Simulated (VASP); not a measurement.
A run of VASP 6.6.1 is set up as follows.

The input INCAR:

```
SYSTEM = Si
  PREC = Accurate
  ENCUT = 500
  EDIFF = 1E-6
  ISMEAR = -4
  SIGMA = 0.05
  LREAL = .False.
  LASPH = .True.
  NELM = 120
  ALGO = Normal
  ISIF = 2
  LWAVE = .False.
  LCHARG = .False.
  GGA = PE
  NBANDS = 11
  GGA_COMPAT = .False.
```

Contents of KPOINTS:

```
regular mesh
0
Gamma
  8 8 8
  0 0 0
```

The input POSCAR:

```
Si
1.0
    0.0000000000      2.7451369966      2.7451369966
    2.7348811921      0.0102558045      2.7348811921
    2.7348811921      2.7348811921      0.0102558045
Si
2
Direct
    0.5000000000      0.5000000000      0.5000000000
    0.7500000000      0.7500000000      0.7500000000
```

Potentials or basis: VASP PAW PBE potentials, release 64 (Si).

The run is started by

```bash
$ cat potpaw_PBE.64/Si/POTCAR > POTCAR
$ mpirun -np 1 vasp_std > vasp.out
```

Question: Predict the largest force.

Answer: 0.067 eV/Å.

Question: Predict the pressure.

Answer: 0.0 GPa.

Forces in eV/Å, atoms in the order of the input:
```
Si   0.067  0.000  0.000
Si  -0.067  0.000  0.000
```

Cost: the PBE single point behind this (2 atoms in its input) took 54 s of wall time on one MPI rank of Intel Xeon 8259CL. The host was shared, so the time is rough.
